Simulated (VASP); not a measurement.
# CdS (F-43m) in VASP: single point with PBEsol

Aim: the single point of CdS with PBEsol.

Program: VASP 6.6.1. These are calculated values, not measurements. Logs are shortened: lines on timing, memory, paths and dates and some standing lists are left out, and cuts for length are marked.

### 1 The cell of the first run

It takes space group F-43m (No. 216, cubic). Conventional cell: a = 5.833 Å, b = 5.833 Å, c = 5.833 Å, α = 90.00°, β = 90.00°, γ = 90.00°. Cd (site symmetry -43m) has 4 S at 2.53 Å within 3.3 Å. Within 3.3 Å of S (site symmetry -43m) lie 4 Cd at 2.53 Å.

### 2 Single point, PBEsol

Input file INCAR:

```
PREC = Accurate
ENCUT = 500
EDIFF = 1E-6
ISMEAR = 0
SIGMA = 0.01
LREAL = F
LASPH = T
NELM = 120
ALGO = Normal
ISIF = 2
LWAVE = F
LCHARG = T
GGA = PS
LELF = T
LVHAR = T
NBANDS = 16
GGA_COMPAT = F
```

Input file KPOINTS:

```
Automatic mesh
0
Gamma
  4 4 4
```

Input file POSCAR:

```
CdS
1.0
    0.0000000000      2.9165000000      2.9165000000
    2.9165000000      0.0000000000      2.9165000000
    2.9165000000      2.9165000000      0.0000000000
Cd S
1 1
Direct
    0.0000000000      0.0000000000      0.0000000000
    0.7500000000      0.7500000000      0.7500000000
```

Potentials or basis: VASP PAW PBE potentials, release 64 (Cd, S).

Command:

```bash
$ cat potpaw_PBE.64/Cd/POTCAR potpaw_PBE.64/S/POTCAR > POTCAR
$ mpirun -np 1 vasp_std > vasp.out
```

OUTCAR:

```text
PREC = Accurate
   ENCUT = 500
   EDIFF = 1E-6
   ISMEAR = 0
   LREAL = F
   LASPH = T
   NELM = 120
   ISIF = 2
   GGA = PS

 ion  position               nearest neighbor table
   1  0.000  0.000  0.000-   2 2.53   2 2.53   2 2.53   2 2.53
   2  0.750  0.750  0.750-   1 2.53   1 2.53   1 2.53   1 2.53

  LATTYP: Found a face centered cubic cell.
 ALAT       =     5.8330000000

  Lattice vectors:

 A1 = (   0.0000000000,   2.9165000000,   2.9165000000)
 A2 = (   2.9165000000,   0.0000000000,   2.9165000000)
 A3 = (   2.9165000000,   2.9165000000,   0.0000000000)

Analysis of symmetry for initial positions (statically):
=====================================================================
 Subroutine PRICEL returns:
 Original cell was already a primitive cell.

 Routine SETGRP: Setting up the symmetry group for a
 face centered cubic supercell.

 Subroutine GETGRP returns: Found 24 space group operations
 (whereof 24 operations were pure point group operations)
 out of a pool of 48 trial point group operations.

The static configuration has the point symmetry T_d .

Analysis of symmetry for dynamics (positions and initial velocities):
=====================================================================
 Subroutine PRICEL returns:
 Original cell was already a primitive cell.

 Routine SETGRP: Setting up the symmetry group for a
 face centered cubic supercell.

 Subroutine GETGRP returns: Found 24 space group operations
 (whereof 24 operations were pure point group operations)
 out of a pool of 48 trial point group operations.

The dynamic configuration has the point symmetry T_d .

 Subroutine INISYM returns: Found 24 space group operations
 (whereof 24 operations are pure point group operations),
 and found     1 'primitive' translations

----------------------------------------------------------------------------------------

                                     Primitive cell

  volume of cell :      49.6153

  direct lattice vectors                    reciprocal lattice vectors
     0.000000000  2.916500000  2.916500000    -0.171438368  0.171438368  0.171438368
     2.916500000  0.000000000  2.916500000     0.171438368 -0.171438368  0.171438368
     2.916500000  2.916500000  0.000000000     0.171438368  0.171438368 -0.171438368

  length of vectors
     4.124553855  4.124553855  4.124553855     0.296939964  0.296939964  0.296939964

  position of ions in fractional coordinates (direct lattice)
     0.000000000  0.000000000  0.000000000
     0.750000000  0.750000000  0.750000000

  ion indices of the primitive-cell ions
   primitive index   ion index
                 1           1
                 2           2

----------------------------------------------------------------------------------------

 KPOINTS: Automatic mesh

Automatic generation of k-mesh.
 Grid dimensions read from file:
 generate k-points for:    4    4    4

 Generating k-lattice:

  Cartesian coordinates                     Fractional coordinates (reciprocal lattice)
    -0.042859592  0.042859592  0.042859592     0.250000000  0.000000000  0.000000000
     0.042859592 -0.042859592  0.042859592     0.000000000  0.250000000  0.000000000
     0.042859592  0.042859592 -0.042859592     0.000000000  0.000000000  0.250000000

  Length of vectors
     0.074234991  0.074234991  0.074234991

  Shift w.r.t. Gamma in fractional coordinates (k-lattice)
     0.000000000  0.000000000  0.000000000

 Subroutine IBZKPT returns following result:
 ===========================================

 Found      8 irreducible k-points:

 Following reciprocal coordinates:
            Coordinates               Weight
  0.000000  0.000000  0.000000      1.000000
  0.250000  0.000000  0.000000      8.000000
  0.500000  0.000000  0.000000      4.000000
  0.250000  0.250000  0.000000      6.000000
  0.500000  0.250000  0.000000     24.000000
 -0.250000  0.250000  0.000000     12.000000
  0.500000  0.500000  0.000000      3.000000
 -0.250000  0.500000  0.250000      6.000000
   k-points           NKPTS =      8   k-points in BZ     NKDIM =      8   number of bands    NBANDS=     16
   number of dos      NEDOS =    301   number of ions     NIONS =      2
   total plane-waves  NPLWV =  27000
   dimension x,y,z NGX =    30 NGY =   30 NGZ =   30
   dimension x,y,z NGXF=    60 NGYF=   60 NGZF=   60
   ions per type =               1   1
   NGX,Y,Z   is equivalent  to a cutoff of  12.09, 12.09, 12.09 a.u.
   NGXF,Y,Z  is equivalent  to a cutoff of  24.18, 24.18, 24.18 a.u.
 SYSTEM =  unknown system
   PREC   = accura    normal or accurate (medium, high low for compatibility)
   ISTART =      0    job   : 0-new  1-cont  2-samecut
   ICHARG =      2    charge: 1-file 2-atom 10-const
   ISPIN  =      1    spin polarized calculation?
   LNONCOLLINEAR =      F non collinear calculations
   LSORBIT =      F    spin-orbit coupling
   LASPH  =      T    aspherical Exc in radial PAW
   ENCUT  =  500.0 eV  36.75 Ry    6.06 a.u.   7.52  7.52  7.52*2*pi/ulx,y,z
   NELM   =    120;   NELMIN=  2; NELMDL= -5     # of ELM steps
   EDIFF  = 0.1E-05   stopping-criterion for ELM
   LREAL  =      F    real-space projection
   EDIFFG = 0.1E-04   stopping-criterion for IOM
   NSW    =      0    number of steps for IOM
   IBRION =     -1    ionic relax: 0-MD 1-quasi-New 2-CG
   NFREE  =      0    steps in history (QN), initial steepest desc. (CG)
   ISIF   =      2    stress and relaxation
   ISYM   =      2    0-nonsym 1-usesym 2-fastsym
   POTIM  = 0.5000    time-step for ionic-motion
   TEBEG  =    0.0;   TEEND  =   0.0 temperature during run
   PSTRESS=    0.0 pullay stress
   NELECT =      18.0000    total number of electrons
   NUPDOWN=      -1.0000    fix difference up-down
   EMIN   =  10.00;   EMAX   =-10.00  energy-range for DOS
   EFERMI =   0.00;   METHOD = LEGACY
   ISMEAR =     0;   SIGMA  =   0.01  broadening in eV -4-tet -1-fermi 0-gaus
   EFERMI_NEDOS =   21; number of points for ismear=-14 and -15
   IALGO  =     38    algorithm
   IMIX   =      4    mixing-type and parameters
     AMIX     =   0.40;   BMIX     =  1.00
     AMIX_MAG =   1.60;   BMIX_MAG =  1.00
  volume/ion in A,a.u.               =      24.81       167.41
  Fermi-wavevector in a.u.,A,eV,Ry     =   1.167599  2.206442 18.548649  1.363287
  Thomas-Fermi vector in A             =   2.304097
   LORBIT       =      0    0 simple, 1 ext, 2 COOP (PROOUT), +10 PAW based schemes
   GGA     = PS    functional components
   LHFCALC =     F    Hartree Fock is set to
   AEXX    =    0.0000 exact exchange contribution
   IVDW    =     0    specifies the selected vdW correction
   LEPSILON=     F    determine dielectric tensor
   LRPA    =     F    only Hartree local field effects (RPA)
 non-spin polarized calculation
 Gauss-broadening in eV      SIGMA  =   0.01
  energy-cutoff  :      500.00
  volume of cell :       49.62
 maximum number of plane-waves:      1283
   NGX = 15   NGY = 15   NGZ = 15

 number of electron      18.0000003 magnetization

 Free energy of the ion-electron system (eV)
  ---------------------------------------------------
  ext. energy  EPLUGINS =         0.00000000
  ---------------------------------------------------
  free energy    TOTEN  =        -6.77664438 eV

  energy without entropy =       -6.77664438  energy(sigma->0) =       -6.77664438

 E-fermi :   1.3397     XC(G=0):  -9.3689

 val. band max:        1.2373413650   @ k =   0.0000   0.0000   0.0000
 cond. band min:       2.2321944650   @ k =   0.0000   0.0000   0.0000
 fundamental gap:      0.9948531001
 Fermi energy:         1.3396993433

 k-point     1 :       0.0000    0.0000    0.0000
  band No.  band energies     occupation
      1     -11.1451      2.00000
      2      -6.5149      2.00000
      3      -6.5149      2.00000
      4      -6.5149      2.00000
      5      -6.0296      2.00000
      6      -6.0296      2.00000
      7       1.2373      2.00000
      8       1.2373      2.00000
      9       1.2373      2.00000
     10       2.2322      0.00000
     11       7.6639      0.00000
     12       7.6639      0.00000
     13       7.6639      0.00000
     14      12.4322      0.00000
     15      12.6702      0.00000
     16      12.6702      0.00000

 k-point     2 :       0.2500    0.0000    0.0000
  band No.  band energies     occupation
      1     -10.9254      2.00000
      2      -6.4429      2.00000
      3      -6.4429      2.00000
      4      -6.2714      2.00000
      5      -6.0255      2.00000
      6      -6.0255      2.00000
      7      -1.3165      2.00000
      8       0.8318      2.00000
      9       0.8318      2.00000
     10       3.8935      0.00000
     11       7.4028      0.00000
     12       8.1743      0.00000
     13       8.1743      0.00000
     14      11.7859      0.00000
     15      11.7859      0.00000
     16      12.3352      0.00000

 k-point     3 :       0.5000    0.0000    0.0000
  band No.  band energies     occupation
      1     -10.7055      2.00000
      2      -6.3935      2.00000
      3      -6.3935      2.00000
      4      -5.9914      2.00000
      5      -5.9914      2.00000
      6      -5.6461      2.00000
      7      -3.2542      2.00000
      8       0.4709      2.00000
      9       0.4709      2.00000
     10       4.1126      0.00000
     11       8.1322      0.00000
     12       8.1322      0.00000
     13       8.5585      0.00000
     14      12.1020      0.00000
     15      13.7310      0.00000
     16      13.7310      0.00000

 k-point     4 :       0.2500    0.2500    0.0000
  band No.  band energies     occupation
      1     -10.8542      2.00000
      2      -6.3539      2.00000
      3      -6.3539      2.00000
      4      -6.3472      2.00000
      5      -6.0482      2.00000
      6      -5.9854      2.00000
      7      -1.1329      2.00000
      8       0.1923      2.00000
      9       0.1923      2.00000
     10       4.7210      0.00000
     11       5.9224      0.00000
     12       9.2802      0.00000
     13       9.2802      0.00000
     14       9.5023      0.00000
     15      13.0542      0.00000
     16      15.7473      0.00000

 k-point     5 :       0.5000    0.2500    0.0000
  band No.  band energies     occupation
      1     -10.6393      2.00000
      2      -6.3410      2.00000
      3      -6.2749      2.00000
      4      -6.1235      2.00000
      5      -5.9762      2.00000
      6      -5.6137      2.00000
      7      -2.7042      2.00000
      8      -0.7788      2.00000
      9      -0.1379      2.00000
     10       5.3219      0.00000
     11       6.6162      0.00000
     12       8.6805      0.00000
     13       9.5590      0.00000
     14      11.5330      0.00000
     15      13.8618      0.00000
     16      14.7924      0.00000

 k-point     6 :      -0.2500    0.2500    0.0000
  band No.  band energies     occupation
      1     -10.7095      2.00000
      2      -6.3625      2.00000
      3      -6.3474      2.00000
      4      -6.0574      2.00000
      5      -6.0419      2.00000
      6      -5.7793      2.00000
      7      -2.3192      2.00000
      8      -0.8498      2.00000
      9       0.4515      2.00000
     10       5.4275      0.00000
     11       7.2425      0.00000
     12       7.8364      0.00000
     13       8.8313      0.00000
     14      11.3746      0.00000
     15      13.4269      0.00000
     16      14.5558      0.00000

 k-point     7 :       0.5000    0.5000    0.0000
  band No.  band energies     occupation
      1     -10.5700      2.00000
      2      -6.3051      2.00000
      3      -6.1616      2.00000
      4      -6.1616      2.00000
      5      -5.9409      2.00000
      6      -5.5822      2.00000
      7      -2.7890      2.00000
      8      -0.6801      2.00000
      9      -0.6801      2.00000
     10       4.6107      0.00000
     11       5.4737      0.00000
     12      10.3115      0.00000
     13      11.8954      0.00000
     14      11.8954      0.00000
     15      13.5770      0.00000
     16      14.6818      0.00000

 k-point     8 :      -0.2500    0.5000    0.2500
  band No.  band energies     occupation
      1     -10.5718      2.00000
      2      -6.2828      2.00000
      3      -6.2605      2.00000
      4      -6.0703      2.00000
      5      -6.0229      2.00000
      6      -5.3898      2.00000
      7      -2.7361      2.00000
      8      -1.0888      2.00000
      9      -1.0041      2.00000
     10       6.5320      0.00000
     11       6.6062      0.00000
     12       8.3369      0.00000
     13       9.1366      0.00000
     14      12.2207      0.00000
     15      14.3082      0.00000
     16      14.5317      0.00000

------------------------ aborting loop because EDIFF is reached ----------------------------------------

  FORCE on cell =-STRESS in cart. coord.  units (eV):
  Direction    XX          YY          ZZ          XY          YZ          ZX
  --------------------------------------------------------------------------------------
  -------------------------------------------------------------------------------------
  Total        0.0870327      0.0870327      0.0870327      0.0000000      0.0000000      0.0000000
  in kB        2.8104591      2.8104591      2.8104591      0.0000000      0.0000000      0.0000000
  external PRESSURE =       2.8104591 kB  Pullay stress =       0.0000000 kB

 VOLUME and BASIS-vectors are now :
 -----------------------------------------------------------------------------
  energy-cutoff  :      500.00
  volume of cell :       49.62
      direct lattice vectors                 reciprocal lattice vectors
     0.000000000  2.916500000  2.916500000    -0.171438368  0.171438368  0.171438368
     2.916500000  0.000000000  2.916500000     0.171438368 -0.171438368  0.171438368
     2.916500000  2.916500000  0.000000000     0.171438368  0.171438368 -0.171438368

 POSITION                                       TOTAL-FORCE (eV/Angst)
 -----------------------------------------------------------------------------------
      0.00000      0.00000      0.00000         0.000000      0.000000      0.000000
      4.37475      4.37475      4.37475        -0.000000     -0.000000     -0.000000
 -----------------------------------------------------------------------------------
    total drift:                                0.000000      0.000000     -0.000000

  FREE ENERGIE OF THE ION-ELECTRON SYSTEM (eV)
  ---------------------------------------------------
  free  energy   TOTEN  =        -6.7766443836 eV

  energy  without entropy=       -6.7766443836  energy(sigma->0) =       -6.77664438
```

Wall time 10 s (1 thread of Intel Xeon 8259CL, shared host); peak memory 0.16 GiB.

What came out:

```yaml
Free_energy: -6.7766 eV
Pressure: 0.3 GPa
Band_gap_on_the_k_mesh: 0.99 eV
```

Levels at points of the mesh, in eV from the valence-band top:
| k point | band 7 | band 8 | band 9 | band 10 | band 11 | band 12 |
| --- | --- | --- | --- | --- | --- | --- |
| (0.00, 0.00, 0.00) | 0.00 | 0.00 | 0.00 | 0.99 | 6.43 | 6.43 |
| (0.50, 0.00, 0.00) | -4.49 | -0.77 | -0.77 | 2.88 | 6.89 | 6.89 |
| (0.50, 0.50, 0.00) | -4.03 | -1.92 | -1.92 | 3.37 | 4.24 | 9.07 |

Caveat: the k points lie up to 0.47 Å⁻¹ apart; the PAW data sets were made with another functional, which shifts forces and pressure a little.
